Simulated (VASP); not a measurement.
Runs of VASP 6.6.1 on InSb. The structure is that of space group Pmmn (No. 59), or close to it. The cells are those of the table. 

```tsv
cell	gap on the mesh (eV)	pressure (GPa)	largest force (eV/Å)
a = 5.321, b = 5.674, c = 3.042 Å, 4 atoms	none	20.4	0.82
a = 5.427, b = 5.787, c = 3.103 Å, 4 atoms	none	13.4	0.65
a = 5.375, b = 5.731, c = 3.073 Å, 4 atoms	none	(a)	0.73
a = 5.248, b = 5.595, c = 3.000 Å, 4 atoms	none	26.4	0.95
```

Alike in all rows: task single point; level PBE; potentials or basis VASP PAW PBE potentials, release 64 (In_d, Sb); no spin polarisation; k mesh 6 × 6 × 11; cutoff (eV) 520; smearing fermi-dirac 0.08 eV.

Task: Fill in the values left out.

Result: (a) 16.7.

Caveats: spin-orbit coupling is left out, which moves the levels of the heavy elements; the stress differs along the axes, from 11 to 33 GPa (at least some runs); the stress differs along the axes, from 6 to 24 GPa (at least some runs); the stress differs along the axes, from 8 to 28 GPa (at least some runs); the stress differs along the axes, from 15 to 41 GPa (at least some runs).

A k mesh can miss the band edges, and the runs leave out spin-orbit coupling on In, Sb.

A gap of «none» marks levels without a gap at the run's occupations.

Timing: 4 timed runs behind this (PBE single point; inputs of 4 atoms) took 4.3 to 5.5 min of wall time each, on one MPI rank of virtual AMD Turin. Launch command: `mpirun -np 1 vasp_std > vasp.out`. The hosts were shared with other jobs, which can slow a run.
